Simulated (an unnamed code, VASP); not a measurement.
CaO: VASP beside the unnamed code

```
CELL_PARAMETERS angstrom
7.25987 0.00000 0.00000
0.00000 4.13368 0.00000
0.00000 0.00000 3.91403
ATOMIC_POSITIONS crystal
Ca 0.75000 0.00000 0.35541
Ca 0.00000 0.50000 0.00000
Ca 0.25000 0.00000 0.64459
Ca 0.50000 0.50000 0.00000
O 0.75000 0.50000 0.64459
O 0.00000 0.00000 0.00000
O 0.25000 0.50000 0.35541
O 0.50000 0.00000 0.00000
```

Alike in both runs: task relaxation of cell and atoms; functional PBE; k mesh 4 × 4 × 4; occupations gaussian, width 0.1 eV; no spin polarisation.

```csv
,VASP,unnamed code
version,VASP 6.6.1,unnamed code
potentials or method,"VASP PAW PBE potentials, release 64 (Ca_sv, O)","scalar-relativistic, plane waves, PAW"
plane-wave cutoff (eV),600,420
valence electrons in the cell,64,64
```

VASP gave:

```
gap on the k mesh at the Fermi level, each at its own relaxed structure (eV)  : 3.63
relaxed volume (Å³/atom)                                                      : 14.17
relaxed length of the cell vector where the two differ most in proportion (Å) : 3.430
```

Task: Estimate the unnamed code's values.

Result: gap on the k mesh at the Fermi level, each at its own relaxed structure (eV): 3.65; relaxed volume (Å³/atom): 14.09; relaxed length of the cell vector where the two differ most in proportion (Å): 3.417.

Cost of the runs:

|  | VASP | unnamed code |
| --- | --- | --- |
| wall time | not given | 69 s |
| run on | 1 core | 1 thread |
| processor | Intel Xeon 6975P-C (Granite Rapids) | Arm Neoverse V1 |
| launch command | `mpirun -np 1 vasp_std > vasp.out` | `dft run input.yaml --threads 1 --pin off --max-ram 2560MiB --backend cpu --events-out ev --progress --plain --runs-dir out` |

Each time is that of a single run on a host shared with other jobs, which can slow it. The unnamed code's time covers its whole relaxation, of 8 steps. The unnamed code was a development build.
